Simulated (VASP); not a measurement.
Crystal: Cu.

```
Cu
1.0
     0.00000    1.80750    1.80750
     1.80750    0.00000    1.80750
     1.80750    1.80750    0.00000
Cu
1
Cartesian
  0.0000 0.0000 0.0000
```

Base run:

* Program: VASP 6.6.1
* Functional: LDA
* Potentials or basis: VASP PAW LDA potentials, release 64 (Cu)
* Cutoff: 600 eV
* k mesh: 16 × 16 × 16
* Occupations: fermi-dirac, width 0.05 eV
* Spin: collinear spin
* Starting moments: [0.7] μB

Its results: pressure -11.6 GPa.

Task: The run is repeated on the same cell with these changes: moments at the start from [0.7] to [0.4]; fixed moment from none to 0.4 μB. What comes out?

Result: Pressure -9.7 GPa; site moments Cu +0.32 μB.

Caveats: the cell stands under tension; the total moment is fixed, so each spin has its own Fermi level and the state may be an excited one (at least some runs).

Timing: of two timed runs behind this (LDA single point), the shorter needed 26 s of wall time and the longer 71 s, on one MPI rank of Intel Xeon 8481C. Launch command: `mpirun -np 1 vasp_std > vasp.out`. The hosts were shared with other jobs.
